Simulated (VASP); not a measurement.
# GaP (F-43m) in VASP: single point with HSE06

Aim: the single point of GaP with HSE06.

Program: VASP 6.6.1. These are calculated values, not measurements. Logs are shortened: lines on timing, memory, paths and dates and some standing lists are left out, and cuts for length are marked.

## 1. The cell of the first run

It takes space group F-43m (No. 216, cubic). Conventional cell: a = 5.490 Å, b = 5.490 Å, c = 5.490 Å, α = 90.00°, β = 90.00°, γ = 90.00°. Within 3.1 Å of Ga (site symmetry -43m) lie 4 P at 2.38 Å. P (site symmetry -43m) has 4 Ga at 2.38 Å within 3.1 Å.

## 2. Single point, HSE06

POSCAR reads:

```
GaP
1.0
    0.0000000000      2.7451400000      2.7451400000
    2.7451400000      0.0000000000      2.7451400000
    2.7451400000      2.7451400000      0.0000000000
Ga P
1 1
Direct
    0.0000000000      0.0000000000      0.0000000000
    0.2500000000      0.2500000000      0.2500000000
```

INCAR.step1 reads:

```
  PREC = Accurate
  ENCUT = 400
  EDIFF = 1E-5
  ISMEAR = -1
  SIGMA = 0.1
  LREAL = False
  LASPH = True
  NELM = 120
  ALGO = Normal
  ISIF = 2
  LWAVE = True
  LCHARG = False
  GGA = PE
  NBANDS = 16
  GGA_COMPAT = False
```

INCAR.step2 reads:

```
  PREC = Accurate
  ENCUT = 400
  EDIFF = 1E-6
  ISMEAR = -1
  SIGMA = 0.1
  LREAL = False
  LASPH = True
  NELM = 120
  ALGO = Normal
  ISIF = 2
  LWAVE = False
  LCHARG = False
  GGA = PE
  LHFCALC = True
  HFSCREEN = 0.2079
  PRECFOCK = Normal
  ISTART = 1
  NBANDS = 16
  GGA_COMPAT = False
```

KPOINTS reads:

```
Automatic mesh
0
Gamma
  3 3 3
```

Potentials or basis: VASP PAW PBE potentials, release 64 (Ga_d, P).

Run with:

```console
> cat potpaw_PBE.64/Ga_d/POTCAR potpaw_PBE.64/P/POTCAR > POTCAR
> cp INCAR.step1 INCAR
> mpirun -np 1 vasp_std > vasp.out
> cp INCAR.step2 INCAR
> mpirun -np 1 vasp_std > vasp.out
```

OUTCAR:

```text
PREC = Accurate
   ENCUT = 400
   EDIFF = 1E-6
   ISMEAR = -1
   LREAL = False
   LASPH = True
   NELM = 120
   ISIF = 2
   GGA = PE
   LHFCALC = True
   HFSCREEN = 0.2079
   PRECFOCK = Normal
   ISTART = 1

 ion  position               nearest neighbor table
   1  0.000  0.000  0.000-   2 2.38   2 2.38   2 2.38   2 2.38
   2  0.250  0.250  0.250-   1 2.38   1 2.38   1 2.38   1 2.38

  LATTYP: Found a face centered cubic cell.
 ALAT       =     5.4902800000

  Lattice vectors:

 A1 = (   0.0000000000,   2.7451400000,   2.7451400000)
 A2 = (   2.7451400000,   0.0000000000,   2.7451400000)
 A3 = (   2.7451400000,   2.7451400000,   0.0000000000)

Analysis of symmetry for initial positions (statically):
=====================================================================
 Subroutine PRICEL returns:
 Original cell was already a primitive cell.

 Routine SETGRP: Setting up the symmetry group for a
 face centered cubic supercell.

 Subroutine GETGRP returns: Found 24 space group operations
 (whereof 24 operations were pure point group operations)
 out of a pool of 48 trial point group operations.

The static configuration has the point symmetry T_d .

Analysis of symmetry for dynamics (positions and initial velocities):
=====================================================================
 Subroutine PRICEL returns:
 Original cell was already a primitive cell.

 Routine SETGRP: Setting up the symmetry group for a
 face centered cubic supercell.

 Subroutine GETGRP returns: Found 24 space group operations
 (whereof 24 operations were pure point group operations)
 out of a pool of 48 trial point group operations.

The dynamic configuration has the point symmetry T_d .

 Subroutine INISYM returns: Found 24 space group operations
 (whereof 24 operations are pure point group operations),
 and found     1 'primitive' translations

----------------------------------------------------------------------------------------

                                     Primitive cell

  volume of cell :      41.3736

  direct lattice vectors                    reciprocal lattice vectors
     0.000000000  2.745140000  2.745140000    -0.182140073  0.182140073  0.182140073
     2.745140000  0.000000000  2.745140000     0.182140073 -0.182140073  0.182140073
     2.745140000  2.745140000  0.000000000     0.182140073  0.182140073 -0.182140073

  length of vectors
     3.882214219  3.882214219  3.882214219     0.315475861  0.315475861  0.315475861

  position of ions in fractional coordinates (direct lattice)
     0.000000000  0.000000000  0.000000000
     0.250000000  0.250000000  0.250000000

  ion indices of the primitive-cell ions
   primitive index   ion index
                 1           1
                 2           2

----------------------------------------------------------------------------------------

 KPOINTS: Automatic mesh

Automatic generation of k-mesh.
 Grid dimensions read from file:
 generate k-points for:    3    3    3

 Generating k-lattice:

  Cartesian coordinates                     Fractional coordinates (reciprocal lattice)
    -0.060713358  0.060713358  0.060713358     0.333333333  0.000000000  0.000000000
     0.060713358 -0.060713358  0.060713358     0.000000000  0.333333333  0.000000000
     0.060713358  0.060713358 -0.060713358     0.000000000  0.000000000  0.333333333

  Length of vectors
     0.105158620  0.105158620  0.105158620

  Shift w.r.t. Gamma in fractional coordinates (k-lattice)
     0.000000000  0.000000000  0.000000000

 Subroutine IBZKPT returns following result:
 ===========================================

 Found      4 irreducible k-points:

 Following reciprocal coordinates:
            Coordinates               Weight
  0.000000  0.000000  0.000000      1.000000
  0.333333  0.000000  0.000000      8.000000
  0.333333  0.333333  0.000000      6.000000
 -0.333333  0.333333  0.000000     12.000000
   k-points           NKPTS =      4   k-points in BZ     NKDIM =     27   number of bands    NBANDS=     16
   number of dos      NEDOS =    301   number of ions     NIONS =      2
   total plane-waves  NPLWV =  21952
   dimension x,y,z NGX =    28 NGY =   28 NGZ =   28
   dimension x,y,z NGXF=    56 NGYF=   56 NGZF=   56
   ions per type =               1   1
   NGX,Y,Z   is equivalent  to a cutoff of  11.99, 11.99, 11.99 a.u.
   NGXF,Y,Z  is equivalent  to a cutoff of  23.98, 23.98, 23.98 a.u.
 SYSTEM =  unknown system
   PREC   = accura    normal or accurate (medium, high low for compatibility)
   ISTART =      1    job   : 0-new  1-cont  2-samecut
   ICHARG =      0    charge: 1-file 2-atom 10-const
   ISPIN  =      1    spin polarized calculation?
   LNONCOLLINEAR =      F non collinear calculations
   LSORBIT =      F    spin-orbit coupling
   LASPH  =      T    aspherical Exc in radial PAW
   ENCUT  =  400.0 eV  29.40 Ry    5.42 a.u.   6.33  6.33  6.33*2*pi/ulx,y,z
   NELM   =    120;   NELMIN=  2; NELMDL=  0     # of ELM steps
   EDIFF  = 0.1E-05   stopping-criterion for ELM
   LREAL  =      F    real-space projection
   EDIFFG = 0.1E-04   stopping-criterion for IOM
   NSW    =      0    number of steps for IOM
   IBRION =     -1    ionic relax: 0-MD 1-quasi-New 2-CG
   NFREE  =      0    steps in history (QN), initial steepest desc. (CG)
   ISIF   =      2    stress and relaxation
   ISYM   =      3    0-nonsym 1-usesym 2-fastsym
   POTIM  = 0.5000    time-step for ionic-motion
   TEBEG  =    0.0;   TEEND  =   0.0 temperature during run
   PSTRESS=    0.0 pullay stress
   NELECT =      18.0000    total number of electrons
   NUPDOWN=      -1.0000    fix difference up-down
   EMIN   =  10.00;   EMAX   =-10.00  energy-range for DOS
   EFERMI =   0.00;   METHOD = LEGACY
   ISMEAR =    -1;   SIGMA  =   0.10  broadening in eV -4-tet -1-fermi 0-gaus
   EFERMI_NEDOS =   21; number of points for ismear=-14 and -15
   IALGO  =     38    algorithm
   IMIX   =      1    mixing-type and parameters
     AMIX     =   0.40;   BMIX     =  1.00
     AMIX_MAG =   1.60;   BMIX_MAG =  1.00
  volume/ion in A,a.u.               =      20.69       139.60
  Fermi-wavevector in a.u.,A,eV,Ry     =   1.240484  2.344175 20.936653  1.538801
  Thomas-Fermi vector in A             =   2.374923
   LORBIT       =      0    0 simple, 1 ext, 2 COOP (PROOUT), +10 PAW based schemes
   GGA     = PE    functional components
   LHFCALC =     T    Hartree Fock is set to
   PRECFOCK=normal    Normal, Fast or Accurate (Low or Medium for compatibility)
   ENCUT4O =  -1.0   cutoff for four orbital integrals eV
   NKREDX  =     1    reduce k-point grid by
   NKREDY  =     1    reduce k-point grid by
   NKREDZ  =     1    reduce k-point grid by
   AEXX    =    0.2500 exact exchange contribution
   HFSCREEN=    0.2079 screening length (either q_TF or 0.3 A-1)
   HFSCREENC=   0.2079 screening length for correlation (either q_TF or 0.3 A-1)
   ENCUTFOCK=  -1.0 apply spherical cutoff to Coloumb kernel
   IVDW    =     0    specifies the selected vdW correction
   LEPSILON=     F    determine dielectric tensor
   LRPA    =     F    only Hartree local field effects (RPA)
 non-spin polarized calculation
  energy-cutoff  :      400.00
  volume of cell :       41.37
 maximum number of plane-waves:       757
 NGX is ok and might be reduce to    28

 number of electron      18.0000013 magnetization

 Free energy of the ion-electron system (eV)
  ---------------------------------------------------
  ext. energy  EPLUGINS =         0.00000000
  ---------------------------------------------------
  free energy    TOTEN  =       -10.33928230 eV

  energy without entropy =      -10.33927956  energy(sigma->0) =      -10.33928093

 E-fermi :   5.2720     XC(G=0):  -8.0291

 val. band max:        4.0390466322   @ k =   0.0000   0.0000   0.0000
 cond. band min:       6.5921414538   @ k =   0.3333   0.3333   0.0000
 fundamental gap:      2.5530948216
 Fermi energy:         5.2720224774

 k-point     1 :       0.0000    0.0000    0.0000
  band No.  band energies     occupation
      1     -13.0330      2.00000
      2     -13.0330      2.00000
      3     -13.0330      2.00000
      4     -12.9381      2.00000
      5     -12.9381      2.00000
      6      -9.5035      2.00000
[... 8 lines left out ...]
     15      14.9150      0.00000
     16      14.9150      0.00000

 k-point     2 :       0.3333    0.0000    0.0000
  band No.  band energies     occupation
      1     -13.0703      2.00000
      2     -13.0153      2.00000
      3     -13.0153      2.00000
      4     -12.9357      2.00000
      5     -12.9357      2.00000
      6      -8.1372      2.00000
[... 8 lines left out ...]
     15      14.7615      0.00000
     16      14.7615      0.00000

 k-point     3 :       0.3333    0.3333    0.0000
  band No.  band energies     occupation
      1     -13.0974      2.00000
      2     -12.9922      2.00000
      3     -12.9922      2.00000
      4     -12.9580      2.00000
      5     -12.9248      2.00000
      6      -7.6387      2.00000
[... 8 lines left out ...]
     15      16.6485      0.00000
     16      19.6171      0.00000

 k-point     4 :      -0.3333    0.3333    0.0000
  band No.  band energies     occupation
      1     -13.0936      2.00000
      2     -12.9991      2.00000
      3     -12.9911      2.00000
      4     -12.9470      2.00000
      5     -12.9325      2.00000
      6      -6.6406      2.00000
[... 8 lines left out ...]
     15      14.6792      0.00000
     16      20.2459      0.00000

------------------------ aborting loop because EDIFF is reached ----------------------------------------

  FORCE on cell =-STRESS in cart. coord.  units (eV):
  Direction    XX          YY          ZZ          XY          YZ          ZX
  --------------------------------------------------------------------------------------
  -------------------------------------------------------------------------------------
  Total       -0.0394160     -0.0394160     -0.0394160      0.0000000      0.0000000     -0.0000000
  in kB       -1.5263678     -1.5263678     -1.5263678      0.0000000      0.0000000     -0.0000000
  external PRESSURE =      -1.5263678 kB  Pullay stress =       0.0000000 kB

 VOLUME and BASIS-vectors are now :
 -----------------------------------------------------------------------------
  energy-cutoff  :      400.00
  volume of cell :       41.37
      direct lattice vectors                 reciprocal lattice vectors
     0.000000000  2.745140000  2.745140000    -0.182140073  0.182140073  0.182140073
     2.745140000  0.000000000  2.745140000     0.182140073 -0.182140073  0.182140073
     2.745140000  2.745140000  0.000000000     0.182140073  0.182140073 -0.182140073

 POSITION                                       TOTAL-FORCE (eV/Angst)
 -----------------------------------------------------------------------------------
      0.00000      0.00000      0.00000         0.000000      0.000000      0.000000
      1.37257      1.37257      1.37257        -0.000000     -0.000000     -0.000000
 -----------------------------------------------------------------------------------
    total drift:                                0.000108      0.000100      0.000051

  FREE ENERGIE OF THE ION-ELECTRON SYSTEM (eV)
  ---------------------------------------------------
  free  energy   TOTEN  =       -10.3392823010 eV

  energy  without entropy=      -10.3392795634  energy(sigma->0) =      -10.33928093
```

It took 51 s on 1 thread of Intel Xeon 8481C, shared host; peak memory 0.25 GiB.

What came out:

| Property | Result |
| --- | --- |
| Free energy | -10.3393 eV |
| Pressure | -0.2 GPa |
| Band gap on the k mesh | 2.55 eV (least direct gap 2.73 eV) |

Caveat: the k points lie up to 0.66 Å⁻¹ apart; the PAW data sets were made with another functional, which shifts forces and pressure a little; an odd mesh through Γ misses points on the zone boundary, where band edges can lie.
